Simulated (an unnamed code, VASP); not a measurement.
Two plane-wave programs on TiO2

```
CELL_PARAMETERS angstrom
4.59681 0.00000 0.00000
0.00000 4.59681 0.00000
0.00000 0.00000 2.95373
ATOMIC_POSITIONS crystal
Ti 0.00000 0.00000 0.00000
Ti 0.50000 0.50000 0.50000
O 0.30463 0.30463 0.00000
O 0.19537 0.80463 0.50000
O 0.69537 0.69537 0.00000
O 0.80463 0.19537 0.50000
```

Alike in both runs: functional r2SCAN; k mesh 4 × 4 × 6; no spin polarisation.

The unnamed code relaxed the structure, and its values are those at the end. VASP's run is a single point on that final structure, the one shown.

|  | VASP | unnamed code |
| --- | --- | --- |
| version | VASP 6.6.1 | unnamed code |
| potentials or method | VASP PAW PBE potentials, release 64 (Ti_sv, O), cutoff 520 eV | plane waves, PAW |
| occupations | gaussian, width 0.01 eV | fixed |
| valence electrons in the cell | 48 | 48 |

The unnamed code gave:

```
pressure (GPa)                     : 0.0
rms of the force components (eV/Å) : 0.001
```

Task: What did VASP give for the same quantities?

Result: Pressure (GPa): 1.3; rms of the force components (eV/Å): 0.017.

VASP's potentials were made for PBE, not for r2SCAN.

How long it took:

- unnamed code: 23 s of wall time on 1 thread of an Arm Neoverse V2.

Each time is that of a single run on a shared host, so it is rough. The unnamed code's time covers its whole relaxation, of 5 steps. The unnamed code was a development build.
